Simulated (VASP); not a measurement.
Here is a VASP 6.6.1 calculation.

File INCAR:

```
ALGO = Normal
EDIFF = 1E-6
ENCUT = 500
GGA = PE
GGA_COMPAT = False
ISIF = 2
ISMEAR = 0
LASPH = True
LCHARG = True
LELF = True
LMAXMIX = 6
LREAL = False
LVHAR = True
LWAVE = False
NBANDS = 13
NELM = 200
PREC = Accurate
SIGMA = 0.1
```

Contents of KPOINTS:

```
k-points
0
Gamma
  14 14 14
```

File POSCAR:

```
LaH
1.0
    0.0000000000      2.5786157237      2.5786157237
    2.5786157237      0.0000000000      2.5786157237
    2.5786157237      2.5786157237      0.0000000000
La H
1 1
Direct
    0.0000000000      0.0000000000      0.0000000000
    0.5000000000      0.5000000000      0.5000000000
```

Potentials or basis: VASP PAW PBE potentials, release 64 (La, H).

Launch:

```sh
$ cat potpaw_PBE.64/La/POTCAR potpaw_PBE.64/H/POTCAR > POTCAR
$ mpirun -np 1 vasp_std > vasp.out
```

Problem. Estimate the pressure.

Solution. 3.4 GPa.

Problem. Estimate the band gap on the k mesh.

Solution. Zero (bands 6 and 7 overlap by 1.40 eV).

Caveat: the cell stands under pressure; spin-orbit coupling is left out, which moves the levels of the heavy elements.

The PBE single point behind this (2 atoms in its input) took 58 s (wall time) on one MPI rank of Intel Xeon 8481C. The host was shared, so the time is rough.
